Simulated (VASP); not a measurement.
A run of VASP 6.6.1 is set up as follows.

File INCAR:

```
  PREC = Accurate
  ENCUT = 400
  EDIFF = 1E-8
  ISMEAR = -1
  SIGMA = 0.03
  LREAL = F
  LASPH = T
  NELM = 120
  ALGO = Normal
  ISIF = 2
  LWAVE = F
  LCHARG = F
  GGA = CA
  LEFG = T
  NBANDS = 11
  GGA_COMPAT = F
```

The input KPOINTS:

```
regular mesh
0
Gamma
  9 9 9
```

The input POSCAR:

```
Sr
1.0
    0.0000000000      3.0336031291      3.0336031291
    3.0336031291      0.0000000000      3.0336031291
    3.0336031291      3.0336031291      0.0000000000
Sr
1
Direct
    0.0000000000      0.0000000000      0.0000000000
```

Potentials or basis: VASP PAW LDA potentials, release 64 (Sr_sv).

Run with:

```sh
$ cat potpaw_LDA.64/Sr_sv/POTCAR > POTCAR
$ mpirun -np 1 vasp_std > vasp.out
```

Problem. What does it give for the pressure?

Solution. -1.6 GPa.

Run time: the VASP run behind this took 12 s on one MPI rank of Intel Xeon 8481C. The host was shared with other jobs, which can slow a run.
